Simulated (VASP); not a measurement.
# Ga48CuN48 (a cell with a defect) in VASP: notebook

The runs below take Ga48CuN48 (a cell with a defect) through single point, with PBE.

All numbers are computed with VASP 6.6.1; they aren't measurements. Logs are shortened: lines on timing, memory, paths and dates and some standing lists are left out, and cuts for length are marked.

### Step 1. The cell of the first run

The cell holds a defect, 97 atoms: a = 11.150 Å, b = 11.150 Å, c = 10.487 Å, α = 90.00°, β = 90.00°, γ = 120.00°.

### Step 2. Single point, PBE

File INCAR:

```
PREC = Accurate ; ENCUT = 520
EDIFF = 1E-6 ; ISMEAR = -1
SIGMA = 0.01 ; LREAL = Auto
LASPH = T ; NELM = 60
ALGO = Normal ; ISIF = 2
LWAVE = F ; LCHARG = F
GGA = PE ; NBANDS = 492
NELECT = 874.0 ; LUSENCCL = F
```

File KPOINTS:

```
Automatic mesh
0
Gamma
  1 1 1
  0.25 0.25 0.25
```

File POSCAR:

```
Ga48CuN48
1.0
    9.6558640400      5.5748157000      0.0000000000
   -9.6558640400      5.5748157000      0.0000000000
    0.0000000000      0.0000000000     10.4870679900
Ga N Cu
48 48 1
Direct
   -0.0008257154      0.1663106479      0.2505187344
    0.1670199939      0.0009688779      0.2505427640
    0.3297831153      0.3334976457      0.2533022578
   -0.0001356419      0.3334315031      0.4997498829
    0.1655187702      0.1661135383      0.4996680679
    0.3334113836      0.0002122015      0.4997649491
   -0.0008391977      0.1665526580      0.7490409147
    0.1673003076      0.0010324321      0.7490342398
    0.3309787873      0.3335012959      0.7446062148
    0.0009395668      0.3334092440      1.0009778720
    0.1604650297      0.1643412235      1.0002669011
    0.3322228593     -0.0009781869      1.0010183981
    0.0035809231      0.6703809085      0.2532297876
    0.1663147838      0.5006258291      0.2505144434
    0.3341751763      0.8338225388      0.2505318934
    0.0004164690      0.8345390256      0.4996392705
    0.1677436348      0.6672220844      0.4996338352
    0.3328325935      0.5007607036      0.4996653025
    0.0024307137      0.6692279028      0.7445924836
    0.1660793416      0.5004320195      0.7490427265
    0.3342300399      0.8340973723      0.7490409147
    0.0037225945      0.8396251058      1.0002607030
    0.1728306916      0.6705186230      1.0002672825
    0.3295536941      0.5025401812      1.0002646126
    0.4983995462      0.1651893864      0.2501605790
    0.6666966664     -0.0033997614      0.2532671670
    0.8349359438      0.3334662690      0.2501092777
    0.4999400626      0.3334383395      0.4999527041
    0.6666418777      0.1667377800      0.4999380194
    0.8339560724     -0.0003663628      0.4996638722
    0.4996909820      0.1664727442      0.7497457829
    0.6667056301     -0.0022205243      0.7446303397
    0.8337340609      0.3334982478      0.7497488342
    0.4728974458      0.3333747687      1.0008256845
    0.6664304716      0.1396876572      1.0007483512
    0.8357315362     -0.0036161355      1.0002608937
    0.4995068062      0.6659901984      0.2505176854
    0.6666896577      0.5017678036      0.2501454174
    0.8338335732      0.8331366910      0.2505076731
    0.4993168185      0.8323272034      0.4996706425
    0.6666310689      0.6666763264      0.4997446383
    0.8333315929      0.5001263006      0.4999429779
    0.4997516470      0.6659647371      0.7490427265
    0.6667135738      0.5005510229      0.7497238511
    0.8336339358      0.8328900355      0.7490508317
    0.4975605036      0.8272875986      1.0002483068
    0.6666281504      0.6678021520      1.0009929382
    0.8604497529      0.5272658984      1.0006405041
   -0.0004578060      0.1667400743      0.4379527247
    0.1671007684      0.0006418173      0.4379697933
    0.3326226512      0.3335003562      0.4398938773
    0.0004763232      0.3333831441      0.1884808987
    0.1658117777      0.1667601134      0.1880393073
    0.3326954012     -0.0004998454      0.1885178013
   -0.0031878914      0.1653769302      0.9376125919
    0.1685208836      0.0034252491      0.9376161201
    0.3193974523      0.3335009027      0.9331146713
   -0.0000652677      0.3334106373      0.6878856900
    0.1652359722      0.1660397325      0.6872438518
    0.3333176067      0.0001185282      0.6879065728
    0.0007493941      0.6675507257      0.4398125391
    0.1662761057      0.5002366904      0.4379406145
    0.3338438290      0.8339054475      0.4379623556
    0.0007964447      0.8342166303      0.1880391165
    0.1674177249      0.6675967850      0.1880439797
    0.3323912914      0.5000233120      0.1880399747
    0.0141070705      0.6808954567      0.9330734777
    0.1648574156      0.5016214780      0.9376238439
    0.3366173326      0.8352978215      0.9376172644
    0.0006407294      0.8348008799      0.6872142916
    0.1680043037      0.6674414313      0.6872066632
    0.3325903906      0.5007915990      0.6872423262
    0.5003336304      0.1671377624      0.4378491686
    0.6666984704     -0.0005817412      0.4398664149
    0.8330520204      0.3334970370      0.4378173198
    0.4965195494      0.3333837602      0.1891769942
    0.6665643365      0.1633170890      0.1891374216
    0.8332249692     -0.0008008587      0.1880335859
    0.4970035451      0.1636566808      0.9381594559
    0.6667214675     -0.0138049953      0.9331198205
    0.8364453491      0.3335386201      0.9380930885
    0.4994190241      0.3334212436      0.6889807530
    0.6666314477      0.1662102550      0.6889407036
    0.8339946803     -0.0006082062      0.6872353652
    0.4999349302      0.6663434456      0.4379520572
    0.6666966008      0.4998562235      0.4378454497
    0.8334392615      0.8330796873      0.4379358467
    0.4999609656      0.8326165401      0.1880227154
    0.6665818851      0.6672883987      0.1884931043
    0.8366527204      0.5034563346      0.1890493131
    0.4985674712      0.6635984817      0.9376173597
    0.6668461022      0.5033531207      0.9380787852
    0.8348456362      0.8316930442      0.9376290885
    0.4992409103      0.8320375390      0.6872441379
    0.6666102041      0.6667440088      0.6878836875
    0.8338359737      0.5006291280      0.6889420386
    0.6667309372      0.3336138814      0.0194451872
```

Potentials or basis: VASP PAW PBE potentials, release 64 (Ga_d, N, Cu).

Run with:

```sh
> cat potpaw_PBE.64/Ga_d/POTCAR potpaw_PBE.64/N/POTCAR potpaw_PBE.64/Cu/POTCAR > POTCAR
> mpirun -np 1 vasp_std > vasp.out
```

OUTCAR:

```text
PREC = Accurate
   ENCUT = 520
   EDIFF = 1E-6
   ISMEAR = -1
   LREAL = Auto
   LASPH = T
   NELM = 60
   ISIF = 2
   GGA = PE
   NELECT = 874.0

 ion  position               nearest neighbor table
   1  0.999  0.166  0.251-  49 1.97  52 1.97  53 1.97  78 1.97
   2  0.167  0.001  0.251-  50 1.97  54 1.97  53 1.97  64 1.97
   3  0.330  0.333  0.253-  51 1.96  66 1.97  53 1.97  76 1.98
   4  1.000  0.333  0.500-  49 1.97  62 1.97  75 1.97  58 1.97
   5  0.166  0.166  0.500-  50 1.96  49 1.96  59 1.97  51 1.97
   6  0.333  0.000  0.500-  50 1.97  63 1.97  73 1.97  60 1.97
[... 75 lines left out ...]
  82  0.499  0.333  0.689-   9 1.97  31 1.97  44 1.97  28 1.98
  83  0.667  0.166  0.689-  32 1.97  31 1.97  33 1.97  29 1.98
  84  0.834  0.999  0.687-  32 1.95   7 1.96  45 1.96  30 1.97
  85  0.500  0.666  0.438-  40 1.96  18 1.96  37 1.97  41 1.97
  86  0.667  0.500  0.438-  42 1.97  28 1.97  38 1.97  41 1.97
  87  0.833  0.833  0.438-  16 1.96  30 1.96  39 1.97  41 1.97
  88  0.500  0.833  0.188-  26 1.97  15 1.97  37 1.97  46 1.97
  89  0.667  0.667  0.188-  38 1.96  37 1.97  47 1.97  39 1.97
  90  0.837  0.503  0.189-  13 1.98  38 1.99  27 1.99  48 1.99
  91  0.499  0.664  0.938-  46 1.94  24 1.96  47 1.97  43 1.98
  92  0.667  0.503  0.938-  47 1.95  44 1.98  97 2.08  48 2.14  34 2.15
  93  0.835  0.832  0.938-  36 1.95  22 1.95  47 1.97  45 1.98
  94  0.499  0.832  0.687-  32 1.95  21 1.96  43 1.96  40 1.97
  95  0.667  0.667  0.688-  44 1.96  43 1.96  45 1.97  41 1.97
  96  0.834  0.501  0.689-  19 1.97  44 1.97  33 1.97  42 1.98
  97  0.667  0.334  0.019-  92 2.08  81 2.08  79 2.08  48 2.17  34 2.17  35 2.17

  LATTYP: Found a hexagonal cell.
 ALAT       =    11.1496314041
 C/A-ratio  =     0.9405753078

  Lattice vectors:

 A1 = (   9.6558640400,   5.5748157000,   0.0000000000)
 A2 = (  -9.6558640400,   5.5748157000,   0.0000000000)
 A3 = (   0.0000000000,   0.0000000000,  10.4870679900)

Analysis of symmetry for initial positions (statically):
=====================================================================
 Subroutine PRICEL returns:
 Original cell was already a primitive cell.

 Routine SETGRP: Setting up the symmetry group for a
 hexagonal supercell.

 Subroutine GETGRP returns: Found  1 space group operations
 (whereof  1 operations were pure point group operations)
 out of a pool of 24 trial point group operations.

The static configuration has the point symmetry C_1 .

[... 285 lines left out ...]
   EDIFFG = 0.1E-04   stopping-criterion for IOM
   NSW    =      0    number of steps for IOM
   IBRION =     -1    ionic relax: 0-MD 1-quasi-New 2-CG
   NFREE  =      0    steps in history (QN), initial steepest desc. (CG)
   ISIF   =      2    stress and relaxation
   ISYM   =      2    0-nonsym 1-usesym 2-fastsym
   POTIM  = 0.5000    time-step for ionic-motion
   TEBEG  =    0.0;   TEEND  =   0.0 temperature during run
   PSTRESS=    0.0 pullay stress
   NELECT =     874.0000    total number of electrons
   NUPDOWN=      -1.0000    fix difference up-down
   EMIN   =  10.00;   EMAX   =-10.00  energy-range for DOS
   EFERMI =   0.00;   METHOD = LEGACY
   ISMEAR =    -1;   SIGMA  =   0.01  broadening in eV -4-tet -1-fermi 0-gaus
   EFERMI_NEDOS =   21; number of points for ismear=-14 and -15
   IALGO  =     38    algorithm
   IMIX   =      4    mixing-type and parameters
     AMIX     =   0.40;   BMIX     =  1.00
     AMIX_MAG =   1.60;   BMIX_MAG =  1.00
  volume/ion in A,a.u.               =      11.64        78.55
  Fermi-wavevector in a.u.,A,eV,Ry     =   1.503177  2.840592 30.742915  2.259540
  Thomas-Fermi vector in A             =   2.614321
   LORBIT       =      0    0 simple, 1 ext, 2 COOP (PROOUT), +10 PAW based schemes
   GGA     = PE    functional components
   LHFCALC =     F    Hartree Fock is set to
   AEXX    =    0.0000 exact exchange contribution
   IVDW    =     0    specifies the selected vdW correction
   LEPSILON=     F    determine dielectric tensor
   LRPA    =     F    only Hartree local field effects (RPA)
 non-spin polarized calculation
  energy-cutoff  :      520.00
  volume of cell :     1129.03
 maximum number of plane-waves:     30402
 NGX is ok and might be reduce to    84
   NGX = 41   NGY = 41   NGZ = 39

 number of electron     873.9999646 magnetization

 Free energy of the ion-electron system (eV)
  ---------------------------------------------------
  ext. energy  EPLUGINS =         0.00000000
  ---------------------------------------------------
  free energy    TOTEN  =      -589.22351623 eV

  energy without entropy =     -589.22351623  energy(sigma->0) =     -589.22351623

 E-fermi :   5.5895     XC(G=0): -11.5729

 val. band max:        5.2970004947   @ k =   0.5000  -0.2500   0.2500
 cond. band min:       8.0183211378   @ k =   0.5000   0.2500   0.2500
 fundamental gap:      2.7213206431
 Fermi energy:         5.5895467679

 k-point     1 :       0.2500    0.2500    0.2500
  band No.  band energies     occupation
      1     -10.5741      2.00000
      2     -10.4661      2.00000
      3     -10.4645      2.00000
      4     -10.2701      2.00000
      5     -10.1816      2.00000
      6     -10.1806      2.00000
[... 2701 lines left out ...]
    448       9.6181      0.00000
    449       9.6809      0.00000
 [bands above 449 left out]

------------------------ aborting loop because EDIFF is reached ----------------------------------------

  FORCE on cell =-STRESS in cart. coord.  units (eV):
  Direction    XX          YY          ZZ          XY          YZ          ZX
  --------------------------------------------------------------------------------------
  -------------------------------------------------------------------------------------
  Total        7.4633491      6.9272362     -1.4693464      0.0046438     -0.0478141      0.0036762
  in kB       10.5910399      9.8302563     -2.0851103      0.0065899     -0.0678516      0.0052169
  external PRESSURE =       6.1120620 kB  Pullay stress =       0.0000000 kB

 VOLUME and BASIS-vectors are now :
 -----------------------------------------------------------------------------
  energy-cutoff  :      520.00
  volume of cell :     1129.03
      direct lattice vectors                 reciprocal lattice vectors
     9.655864040  5.574815700  0.000000000     0.051782005  0.089689064 -0.000000000
    -9.655864040  5.574815700  0.000000000    -0.051782005  0.089689064  0.000000000
     0.000000000  0.000000000 10.487067990     0.000000000 -0.000000000  0.095355537

 POSITION                                       TOTAL-FORCE (eV/Angst)
 -----------------------------------------------------------------------------------
      8.04202      6.49736      2.62721         0.000483     -0.007173     -0.004506
      1.60337      0.93651      2.62746         0.000539     -0.007240     -0.003939
     -0.03587      3.69767      2.65640         0.000636     -0.012135     -0.000561
      6.43499      7.43288      5.24091         0.000077      0.007316     -0.001954
     -0.00574      1.84879      5.24005         0.000695      0.007083      0.001117
      3.21733      1.85989      5.24107        -0.000059      0.004377     -0.000567
[... 89 lines left out ...]
      3.21740      7.43940      7.22498        -0.000203      0.010692      0.003467
      3.21653      5.57674      0.20392         0.003158     -0.002254      0.035558
 -----------------------------------------------------------------------------------
    total drift:                                0.003562     -0.000206      0.007715

  FREE ENERGIE OF THE ION-ELECTRON SYSTEM (eV)
  ---------------------------------------------------
  free  energy   TOTEN  =      -589.2235162286 eV

  energy  without entropy=     -589.2235162286  energy(sigma->0) =     -589.22351623
```

Wall time 13 min (1 × NVIDIA H100 80GB with 1 thread of AMD EPYC 7R13 (Zen 3), shared host); peak memory 3.2 GiB.

What came out:

| Item | Value |
| --- | --- |
| Free energy | -589.2235 eV |
| Largest force | 0.062 eV/Å |

Forces on the atoms (eV/Å):
```
Ga   0.000 -0.007 -0.005
Ga   0.001 -0.007 -0.004
Ga   0.001 -0.012 -0.001
Ga   0.000  0.007 -0.002
Ga   0.001  0.007  0.001
Ga   0.000  0.004 -0.001
Ga   0.002 -0.010  0.002
Ga  -0.001 -0.012  0.003
Ga  -0.004 -0.013  0.000
Ga  -0.001  0.008  0.002
Ga   0.003  0.007  0.002
Ga   0.001  0.013  0.001
Ga   0.000 -0.013  0.002
Ga  -0.001 -0.011 -0.004
Ga  -0.001 -0.008 -0.003
Ga   0.003  0.007  0.001
Ga  -0.003  0.007  0.002
Ga   0.000  0.006  0.001
Ga   0.000 -0.004 -0.004
Ga   0.000 -0.006  0.003
Ga   0.000 -0.011  0.002
Ga   0.000  0.009  0.002
Ga   0.001  0.008  0.002
Ga   0.000  0.006  0.000
Ga   0.000 -0.012 -0.002
Ga  -0.001 -0.012  0.001
Ga   0.000 -0.006 -0.002
Ga   0.000  0.007 -0.003
Ga   0.000  0.007 -0.004
Ga   0.000  0.006  0.001
Ga   0.000 -0.014  0.004
Ga   0.005 -0.013 -0.004
Ga   0.002 -0.008  0.002
Ga  -0.050 -0.026 -0.004
Ga   0.057 -0.024 -0.003
Ga   0.002  0.009  0.001
Ga   0.000 -0.008 -0.005
Ga   0.000 -0.007 -0.004
Ga   0.002 -0.012 -0.004
Ga   0.000  0.007  0.000
Ga   0.000  0.007 -0.001
Ga   0.000  0.009 -0.006
Ga  -0.002 -0.011  0.003
Ga  -0.003 -0.007  0.004
Ga   0.001 -0.007  0.003
Ga  -0.003  0.006  0.002
Ga   0.004  0.007  0.000
Ga   0.001  0.061  0.000
N   -0.001 -0.007 -0.002
N   -0.001 -0.007 -0.003
N    0.000 -0.008 -0.004
N    0.001  0.011 -0.001
N   -0.004  0.011  0.001
N    0.000  0.010 -0.003
N   -0.004 -0.011  0.003
N   -0.004 -0.009  0.002
N    0.010 -0.001  0.003
N   -0.001  0.010  0.002
N   -0.001  0.012  0.001
N    0.000  0.011  0.002
N    0.000 -0.007  0.000
N    0.001 -0.008 -0.002
N    0.001 -0.007 -0.003
N   -0.002  0.008 -0.003
N    0.002  0.008 -0.003
N    0.002  0.013 -0.001
N   -0.001 -0.017  0.004
N    0.007 -0.006  0.001
N    0.003 -0.008  0.002
N   -0.002  0.009  0.003
N    0.002  0.009  0.003
N    0.001  0.011  0.002
N    0.000 -0.006 -0.001
N   -0.001 -0.007 -0.004
N    0.000 -0.009 -0.001
N    0.000  0.010  0.001
N    0.000  0.010  0.001
N   -0.003  0.013 -0.001
N   -0.008 -0.037 -0.015
N   -0.014 -0.001  0.003
N    0.023  0.009 -0.012
N    0.000  0.010  0.003
N    0.000  0.010  0.005
N   -0.002  0.010  0.003
N    0.001 -0.007 -0.002
N    0.000 -0.009 -0.002
N   -0.002 -0.008 -0.002
N    0.004  0.011  0.001
N   -0.001  0.011 -0.001
N    0.000  0.011  0.005
N    0.003 -0.010  0.002
N   -0.027  0.005 -0.012
N   -0.007 -0.007  0.001
N    0.001  0.013  0.002
N    0.001  0.010  0.002
N    0.000  0.011  0.003
Cu   0.003 -0.002  0.036
```

Caveat: the cell carries a net charge on a neutralising background, which shifts energy and pressure; the cell is charged against a uniform background, so pressure and absolute levels hang on convention.

(Part 1 of 3 ends here.)
